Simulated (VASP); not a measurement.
# SiIrO (P4/mmm) in VASP: single point with PBE

Aim: the single point of SiIrO with PBE.

Program: VASP 6.6.1. These are calculated values, not measurements. Logs are shortened: lines on timing, memory, paths and dates and some standing lists are left out, and cuts for length are marked.

## 1. The cell of the first run

Symmetry: P4/mmm, No. 123, tetragonal system. The conventional cell has a = 2.726 Å, b = 2.726 Å, c = 5.059 Å, α = 90.00°, β = 90.00°, γ = 90.00°. Si (site symmetry 4/mmm) has 4 O at 1.93 Å and 2 Ir at 2.53 Å within 2.6 Å. Within 3.3 Å of Ir (site symmetry 4/mmm) lie 2 Si at 2.53 Å and 4 Ir at 2.73 Å and 8 O at 3.18 Å. O (site symmetry 4/mmm) has 4 Si at 1.93 Å within 2.6 Å.

The cell was generated, and may not be a known phase.

## 2. Single point, PBE, collinear spin

INCAR

```
PREC = Accurate
ENCUT = 520
EDIFF = 1E-6
ISMEAR = 0
SIGMA = 0.1
LREAL = F
LASPH = T
NELM = 150
ALGO = Normal
ISIF = 2
LWAVE = F
LCHARG = F
ISPIN = 2
MAGMOM = 0 0.76 0
LORBIT = 11
LMAXMIX = 4
GGA = PE
NBANDS = 20
```

KPOINTS

```
Automatic mesh
0
Gamma
  16 16 10
```

POSCAR

```
SiIrO
1.0
    2.7262584373      0.0000000000      0.0000000000
    0.0000000000      2.7262584373      0.0000000000
    0.0000000000      0.0000000000      5.0592798080
Si Ir O
1 1 1
Direct
    0.5000000000      0.5000000000      0.0000000000
    0.5000000000      0.5000000000      0.5000000000
    0.0000000000      0.0000000000      0.0000000000
```

Potentials or basis: VASP PAW PBE potentials, release 64 (Si, Ir, O).

Command:

```sh
cat potpaw_PBE.64/Si/POTCAR potpaw_PBE.64/Ir/POTCAR potpaw_PBE.64/O/POTCAR > POTCAR
mpirun -np 1 vasp_std > vasp.out
```

OUTCAR:

```text
PREC = Accurate
   ENCUT = 520
   EDIFF = 1E-6
   ISMEAR = 0
   LREAL = F
   LASPH = T
   NELM = 150
   ISIF = 2
   ISPIN = 2
   LORBIT = 11
   GGA = PE

 ion  position               nearest neighbor table
   1  0.500  0.500  0.000-   3 1.93   3 1.93   3 1.93   3 1.93   2 2.53   2 2.53
   2  0.500  0.500  0.500-   1 2.53   1 2.53
   3  0.000  0.000  0.000-   1 1.93   1 1.93   1 1.93   1 1.93

  LATTYP: Found a simple tetragonal cell.
 ALAT       =     2.7262584373
 C/A-ratio  =     1.8557594316

  Lattice vectors:

 A1 = (   2.7262584373,   0.0000000000,   0.0000000000)
 A2 = (   0.0000000000,   2.7262584373,   0.0000000000)
 A3 = (   0.0000000000,   0.0000000000,   5.0592798080)

Analysis of symmetry for initial positions (statically):
=====================================================================
 Subroutine PRICEL returns:
 Original cell was already a primitive cell.

 Routine SETGRP: Setting up the symmetry group for a
 simple tetragonal supercell.

 Subroutine GETGRP returns: Found 16 space group operations
 (whereof 16 operations were pure point group operations)
 out of a pool of 16 trial point group operations.

The static configuration has the point symmetry D_4h.

Analysis of symmetry for dynamics (positions and initial velocities):
=====================================================================
 Subroutine PRICEL returns:
 Original cell was already a primitive cell.

 Routine SETGRP: Setting up the symmetry group for a
 simple tetragonal supercell.

 Subroutine GETGRP returns: Found 16 space group operations
 (whereof 16 operations were pure point group operations)
 out of a pool of 16 trial point group operations.

The dynamic configuration has the point symmetry D_4h.

Analysis of structural, dynamic, and magnetic symmetry:
=====================================================================
 Subroutine PRICEL returns:
 Original cell was already a primitive cell.

 Routine SETGRP: Setting up the symmetry group for a
 simple tetragonal supercell.

 Subroutine GETGRP returns: Found 16 space group operations
 (whereof 16 operations were pure point group operations)
 out of a pool of 16 trial point group operations.

The overall configuration has the point symmetry D_4h.

 Subroutine INISYM returns: Found 16 space group operations
 (whereof 16 operations are pure point group operations),
 and found     1 'primitive' translations

----------------------------------------------------------------------------------------

                                     Primitive cell

  volume of cell :      37.6030

  direct lattice vectors                    reciprocal lattice vectors
     2.726258437  0.000000000  0.000000000     0.366803083  0.000000000  0.000000000
     0.000000000  2.726258437  0.000000000     0.000000000  0.366803083  0.000000000
     0.000000000  0.000000000  5.059279808     0.000000000  0.000000000  0.197656591

  length of vectors
     2.726258437  2.726258437  5.059279808     0.366803083  0.366803083  0.197656591

  position of ions in fractional coordinates (direct lattice)
     0.500000000  0.500000000  0.000000000
     0.500000000  0.500000000  0.500000000
     0.000000000  0.000000000  0.000000000

  ion indices of the primitive-cell ions
   primitive index   ion index
                 1           1
                 2           2
                 3           3

----------------------------------------------------------------------------------------

 KPOINTS: Automatic mesh

Automatic generation of k-mesh.
 Grid dimensions read from file:
 generate k-points for:   16   16   10

 Generating k-lattice:

  Cartesian coordinates                     Fractional coordinates (reciprocal lattice)
     0.022925193  0.000000000  0.000000000     0.062500000  0.000000000  0.000000000
     0.000000000  0.022925193  0.000000000     0.000000000  0.062500000  0.000000000
     0.000000000  0.000000000  0.019765659     0.000000000  0.000000000  0.100000000

  Length of vectors
     0.022925193  0.022925193  0.019765659

  Shift w.r.t. Gamma in fractional coordinates (k-lattice)
     0.000000000  0.000000000  0.000000000

 Subroutine IBZKPT returns following result:
 ===========================================

 Found    270 irreducible k-points:

 Following reciprocal coordinates:
            Coordinates               Weight
  0.000000  0.000000  0.000000      1.000000
  0.062500  0.000000  0.000000      4.000000
  0.125000  0.000000  0.000000      4.000000
  0.187500  0.000000  0.000000      4.000000
  0.250000  0.000000  0.000000      4.000000
  0.312500  0.000000  0.000000      4.000000
[... 16 lines left out ...]
  0.437500  0.125000  0.000000      8.000000
  0.500000  0.125000  0.000000      4.000000
 [... further k-points ...]
   k-points           NKPTS =    270   k-points in BZ     NKDIM =    270   number of bands    NBANDS=     20
   number of dos      NEDOS =    301   number of ions     NIONS =      3
   total plane-waves  NPLWV =  16000
   dimension x,y,z NGX =    20 NGY =   20 NGZ =   40
   dimension x,y,z NGXF=    40 NGYF=   40 NGZF=   80
   ions per type =               1   1   1
   NGX,Y,Z   is equivalent  to a cutoff of  12.20, 12.20, 13.14 a.u.
   NGXF,Y,Z  is equivalent  to a cutoff of  24.39, 24.39, 26.29 a.u.
 SYSTEM =  unknown system
   PREC   = accura    normal or accurate (medium, high low for compatibility)
   ISTART =      0    job   : 0-new  1-cont  2-samecut
   ICHARG =      2    charge: 1-file 2-atom 10-const
   ISPIN  =      2    spin polarized calculation?
   LNONCOLLINEAR =      F non collinear calculations
   LSORBIT =      F    spin-orbit coupling
   LASPH  =      T    aspherical Exc in radial PAW
   ENCUT  =  520.0 eV  38.22 Ry    6.18 a.u.   5.07  5.07  9.41*2*pi/ulx,y,z
   NELM   =    150;   NELMIN=  2; NELMDL= -5     # of ELM steps
   EDIFF  = 0.1E-05   stopping-criterion for ELM
   LREAL  =      F    real-space projection
   EDIFFG = 0.1E-04   stopping-criterion for IOM
   NSW    =      0    number of steps for IOM
   IBRION =     -1    ionic relax: 0-MD 1-quasi-New 2-CG
   NFREE  =      0    steps in history (QN), initial steepest desc. (CG)
   ISIF   =      2    stress and relaxation
   ISYM   =      2    0-nonsym 1-usesym 2-fastsym
   POTIM  = 0.5000    time-step for ionic-motion
   TEBEG  =    0.0;   TEEND  =   0.0 temperature during run
   PSTRESS=    0.0 pullay stress
   NELECT =      19.0000    total number of electrons
   NUPDOWN=      -1.0000    fix difference up-down
   EMIN   =  10.00;   EMAX   =-10.00  energy-range for DOS
   EFERMI =   0.00;   METHOD = LEGACY
   ISMEAR =     0;   SIGMA  =   0.10  broadening in eV -4-tet -1-fermi 0-gaus
   EFERMI_NEDOS =   21; number of points for ismear=-14 and -15
   IALGO  =     38    algorithm
   IMIX   =      4    mixing-type and parameters
     AMIX     =   0.40;   BMIX     =  1.00
     AMIX_MAG =   1.60;   BMIX_MAG =  1.00
  volume/ion in A,a.u.               =      12.53        84.59
  Fermi-wavevector in a.u.,A,eV,Ry     =   1.303923  2.464056 23.132815  1.700214
  Thomas-Fermi vector in A             =   2.434892
   LORBIT       =     11    0 simple, 1 ext, 2 COOP (PROOUT), +10 PAW based schemes
   GGA     = PE    functional components
   LHFCALC =     F    Hartree Fock is set to
   AEXX    =    0.0000 exact exchange contribution
   IVDW    =     0    specifies the selected vdW correction
   LEPSILON=     F    determine dielectric tensor
   LRPA    =     F    only Hartree local field effects (RPA)
 spin polarized calculation
 Gauss-broadening in eV      SIGMA  =   0.10
  energy-cutoff  :      520.00
  volume of cell :       37.60
 maximum number of plane-waves:      1028
   NGX = 11   NGY = 11   NGZ = 19

 number of electron      18.9999996 magnetization       0.0061267

 number of electron      18.9999996 magnetization      -0.0003231

 Free energy of the ion-electron system (eV)
  ---------------------------------------------------
  ext. energy  EPLUGINS =         0.00000000
  ---------------------------------------------------
  free energy    TOTEN  =       -19.55630113 eV

  energy without entropy =      -19.54114331  energy(sigma->0) =      -19.54872222

 E-fermi :   8.2075     XC(G=0): -12.0814

 val. band max:        8.2058947628   @ k =   0.1875   0.0000   0.4000
 cond. band min:       8.2117181074   @ k =   0.2500   0.0000   0.2000
 fundamental gap:      0.0058233446
 Fermi energy:         8.2074918460

 spin component 1

 k-point     1 :       0.0000    0.0000    0.0000
  band No.  band energies     occupation
      1     -14.4893      1.00000
      2       0.5138      1.00000
      3       1.2755      1.00000
      4       1.6652      1.00000
      5       1.6652      1.00000
      6       3.2064      1.00000
[... 12 lines left out ...]
     19      24.0617      0.00000
     20      25.5094      0.00000

 k-point     2 :       0.0625    0.0000    0.0000
  band No.  band energies     occupation
      1     -14.4494      1.00000
      2       0.5562      1.00000
      3       0.7533      1.00000
      4       1.6869      1.00000
      5       1.9336      1.00000
      6       3.4146      1.00000
[... 12 lines left out ...]
     19      24.9491      0.00000
     20      25.0850      0.00000
[... 465 lines left out ...]
      3       1.3662      1.00000
      4       2.0254      1.00000
      5       4.8066      1.00000
      6       5.2565      1.00000
[... 12 lines left out ...]
     19      25.1532      0.00000
     20      25.7680      0.00000

 k-point    24 :       0.5000    0.1250    0.0000
  band No.  band energies     occupation
      1     -13.0726      1.00000
      2      -4.1282      1.00000
      3       1.4169      1.00000
      4       2.0953      1.00000
      5       4.8691      1.00000
      6       5.3062      1.00000
[... 12 lines left out ...]
     19      25.4478      0.00000
     20      25.5875      0.00000

 [... further k-points ...]

 spin component 2

 k-point     1 :       0.0000    0.0000    0.0000
  band No.  band energies     occupation
      1     -14.4893      1.00000
      2       0.5138      1.00000
      3       1.2754      1.00000
      4       1.6652      1.00000
      5       1.6652      1.00000
      6       3.2063      1.00000
[... 12 lines left out ...]
     19      24.0617      0.00000
     20      25.5094      0.00000

 k-point     2 :       0.0625    0.0000    0.0000
  band No.  band energies     occupation
      1     -14.4494      1.00000
      2       0.5562      1.00000
      3       0.7533      1.00000
      4       1.6869      1.00000
      5       1.9335      1.00000
      6       3.4145      1.00000
[... 12 lines left out ...]
     19      24.9491      0.00000
     20      25.0850      0.00000
[... 465 lines left out ...]
      3       1.3662      1.00000
      4       2.0254      1.00000
      5       4.8065      1.00000
      6       5.2564      1.00000
[... 12 lines left out ...]
     19      25.1532      0.00000
     20      25.7680      0.00000

 k-point    24 :       0.5000    0.1250    0.0000
  band No.  band energies     occupation
      1     -13.0726      1.00000
      2      -4.1281      1.00000
      3       1.4169      1.00000
      4       2.0953      1.00000
      5       4.8690      1.00000
      6       5.3061      1.00000
[... 12 lines left out ...]
     19      25.4478      0.00000
     20      25.5912      0.00000

 [... further k-points ...]

------------------------ aborting loop because EDIFF is reached ----------------------------------------

  FORCE on cell =-STRESS in cart. coord.  units (eV):
  Direction    XX          YY          ZZ          XY          YZ          ZX
  --------------------------------------------------------------------------------------
  -------------------------------------------------------------------------------------
  Total        0.0782174      0.0782174     -0.0132591      0.0000000      0.0000000      0.0000000
  in kB        3.3326599      3.3326599     -0.5649411      0.0000000      0.0000000      0.0000000
  external PRESSURE =       2.0334596 kB  Pullay stress =       0.0000000 kB

 VOLUME and BASIS-vectors are now :
 -----------------------------------------------------------------------------
  energy-cutoff  :      520.00
  volume of cell :       37.60
      direct lattice vectors                 reciprocal lattice vectors
     2.726258437  0.000000000  0.000000000     0.366803083  0.000000000  0.000000000
     0.000000000  2.726258437  0.000000000     0.000000000  0.366803083  0.000000000
     0.000000000  0.000000000  5.059279808     0.000000000  0.000000000  0.197656591

 POSITION                                       TOTAL-FORCE (eV/Angst)
 -----------------------------------------------------------------------------------
      1.36313      1.36313      0.00000         0.000000      0.000000      0.000000
      1.36313      1.36313      2.52964         0.000000      0.000000      0.000000
      0.00000      0.00000      0.00000         0.000000      0.000000      0.000000
 -----------------------------------------------------------------------------------
    total drift:                               -0.000000      0.000000      0.000000

  FREE ENERGIE OF THE ION-ELECTRON SYSTEM (eV)
  ---------------------------------------------------
  free  energy   TOTEN  =       -19.5563011278 eV

  energy  without entropy=      -19.5411433117  energy(sigma->0) =      -19.54872222

 total charge

# of ion       s       p       d       tot
------------------------------------------
    1        0.783   0.688   0.000   1.471
    2        0.709   0.410   7.005   8.124
    3        1.582   3.506   0.000   5.088
--------------------------------------------------
tot          3.075   4.604   7.005  14.683

 magnetization (x)

# of ion       s       p       d       tot
------------------------------------------
    1       -0.000   0.000   0.000   0.000
    2       -0.000   0.000  -0.000  -0.000
    3        0.000   0.000   0.000   0.000
--------------------------------------------------
tot         -0.000   0.000  -0.000  -0.000
```

Wall time 8.6 min (1 thread of Intel Xeon (Emerald Rapids), shared host); peak memory 0.41 GiB.

Results:

```yaml
Free_energy: -19.5563 eV
Pressure: 0.2 GPa
Net_moment: 0.00 μB per cell
Valence_electrons_inside_the_program's_atomic_spheres: Si 1.47; Ir 8.12; O 5.09
```

Levels at points of the mesh, in eV from the Fermi level:
Spin up:
```
           k point  band 7  band 8  band 9  band 10  band 11  band 12
(0.00, 0.00, 0.00)   -4.24   -0.18   -0.18     1.19     1.57     1.69
(0.50, 0.00, 0.00)   -2.03   -1.04   -0.75     0.17     0.46     4.04
(0.50, 0.50, 0.00)   -2.87   -2.87    1.76     2.06     2.74     5.52
(0.00, 0.00, 0.50)   -4.22   -1.68   -0.05    -0.05     1.19     5.13
(0.50, 0.00, 0.50)   -3.47   -0.77    0.09     1.36     2.30     3.45
(0.50, 0.50, 0.50)   -3.17   -2.30   -2.30     2.74     3.71     3.71
```
Spin down:
```
           k point  band 7  band 8  band 9  band 10  band 11  band 12
(0.00, 0.00, 0.00)   -4.24   -0.18   -0.18     1.19     1.57     1.69
(0.50, 0.00, 0.00)   -2.03   -1.04   -0.75     0.17     0.46     4.04
(0.50, 0.50, 0.00)   -2.88   -2.88    1.76     2.06     2.74     5.52
(0.00, 0.00, 0.50)   -4.22   -1.68   -0.05    -0.05     1.19     5.13
(0.50, 0.00, 0.50)   -3.47   -0.77    0.09     1.36     2.30     3.45
(0.50, 0.50, 0.50)   -3.17   -2.30   -2.30     2.74     3.71     3.71
```

Caveat: spin-orbit coupling is left out, which moves the levels of the heavy elements.
